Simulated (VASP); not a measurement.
SbAsN2:

```
CELL_PARAMETERS angstrom
3.13276 0.00000 0.00000
0.00000 3.13276 0.00000
0.00000 0.00000 6.19970
ATOMIC_POSITIONS crystal
Sb 0.00000 0.00000 0.00000
As 0.50000 0.50000 0.50000
N 0.50000 0.50000 0.80429
N 0.50000 0.50000 0.19571
```

The cell was generated, and may not be a known phase.

- Program: VASP 6.6.1
- Task: relaxation of cell and atoms
- Functional: PBE
- Potentials or basis: VASP PAW PBE potentials, release 64 (Sb, As, N)
- Cutoff: 600 eV
- k mesh: 6 × 6 × 4
- Occupations: gaussian, width 0.1 eV
- Spin: no spin polarisation

At the start: pressure -0.9 GPa; volume 15.21 Å³/atom.

**Question.** Where does the relaxation end?

**Answer.** Over 9 steps the energy falls by 32.9 meV/atom and the volume is 14.30 Å³/atom (-6.0 %); space group P4/mmm (No. 123, to 0.1 Å) before and after.

Step by step:
```tsv
step	energy change (eV)	largest force (eV/Å)	pressure (GPa)	volume (Å³)
1	0.0000	0.2111	-0.95	60.85
2	-0.0471	0.2712	-1.97	60.04
3	-0.1101	0.2827	-1.41	57.52
4	-0.1172	0.2668	-2.11	58.45
5	-0.1205	0.2635	-1.91	58.14
6	-0.1116	0.0038	3.56	55.51
7	-0.1290	0.1484	0.20	57.06
8	-0.1310	0.0289	0.09	57.28
9	-0.1315	0.0254	0.12	57.21
```

Final structure:
```
CELL_PARAMETERS angstrom
2.98685 0.00000 0.00000
0.00000 2.98685 0.00000
0.00000 0.00000 6.41277
ATOMIC_POSITIONS crystal
Sb 0.00000 0.00000 0.00000
As 0.50000 0.50000 0.50000
N 0.50000 0.50000 0.81221
N 0.50000 0.50000 0.18779
```

Run time: the PBE cell relaxation behind this (4 atoms in its input) took 2.3 min of wall time on one MPI rank of Intel Xeon 8481C. The command was `mpirun -np 1 vasp_std > vasp.out`. The host was shared, so the time is rough.
